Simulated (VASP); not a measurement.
Runs of VASP 6.6.1 on Al2Cu. The structure is that of space group I4/mmm (No. 139), or close to it. The cells are those of the table. 

| cell | further INCAR settings | gap on the mesh (eV) | pressure (GPa) |
| --- | --- | --- | --- |
| a = 4.204 Å, angles 122.4, 122.4, 85.9°, 3 atoms | ALGO = Fast; EDIFF = 1e-07; NBANDS = 16 | none | -5.8 |
| a = 3.900 Å, angles 117.5, 117.5, 94.5°, 3 atoms | ALGO = Fast; EDIFF = 1e-07; NBANDS = 16 | none | 10.4 |
| a = 3.949 Å, angles 118.3, 118.3, 92.9°, 3 atoms | ALGO = Fast; EDIFF = 1e-07; NBANDS = 16 | none | 6.4 |
| a = 3.852 Å, angles 116.6, 116.6, 96.0°, 3 atoms | ALGO = Fast; EDIFF = 1e-06; NBANDS = 16 | none | (a) |

Alike in all rows: task single point; level PBEsol; potentials or basis VASP PAW PBE potentials, release 64 (Al, Cu); no spin polarisation; k mesh 16 × 16 × 16; cutoff (eV) 520; smearing gaussian 0.15 eV.

Q: Fill in the values left out.

A: (a) 14.9.

Caveats: the PAW data sets were made with another functional, which shifts forces and pressure a little; the stress differs along the axes, from -9 to -4 GPa (at least some runs); the stress differs along the axes, from 7 to 18 GPa (at least some runs); the stress differs along the axes, from 4 to 11 GPa (at least some runs); the stress differs along the axes, from 9 to 26 GPa (at least some runs).

A gap of «none» marks levels without a gap at the run's occupations.

Timing: 4 timed runs behind this (PBEsol single point; inputs of 3 atoms) took 2.8 to 6 min of wall time each, on one MPI rank of Intel Xeon Platinum 8488C (Sapphire Rapids). Launch command: `mpirun -np 1 vasp_std > vasp.out`. The hosts were shared with other jobs.
